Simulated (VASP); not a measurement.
A run of VASP 6.6.1:

INCAR

```
SYSTEM = LiMg
PREC = Accurate ; ENCUT = 520
EDIFF = 1E-6 ; ISMEAR = 0
SIGMA = 0.1 ; LREAL = .FALSE.
LASPH = .TRUE. ; NELM = 100
ALGO = Fast ; ISIF = 2
LWAVE = .FALSE. ; LCHARG = .TRUE.
GGA = PS ; LELF = .TRUE.
LVHAR = .TRUE. ; NBANDS = 10
```

Contents of KPOINTS:

```
Automatic mesh
0
G
  18 18 18
  0 0 0
```

Contents of POSCAR:

```
LiMg
1.0
    1.3424508682      0.7750643701      4.0859268346
   -1.3424508682      0.7750643701      4.0859268346
    0.0000000000     -1.5501287402      4.0859268346
Li Mg
1 1
Direct
    0.0000000000      0.0000000000      0.0000000000
    0.5000000000      0.5000000000      0.5000000000
```

Potentials or basis: VASP PAW PBE potentials, release 64 (Li_sv, Mg).

Command:

```bash
$ cat potpaw_PBE.64/Li_sv/POTCAR potpaw_PBE.64/Mg/POTCAR > POTCAR
$ mpirun -np 1 vasp_std > vasp.out
```

Hardware: 1 thread of Intel Xeon 8259CL, with other jobs on the host.

Problem. How long does it take, and how much memory?

Solution. It took 11 min on 1 thread of Intel Xeon 8259CL, with other jobs on the host, peak memory 0.34 GiB. Counts: scf iterations 14, k points 580.
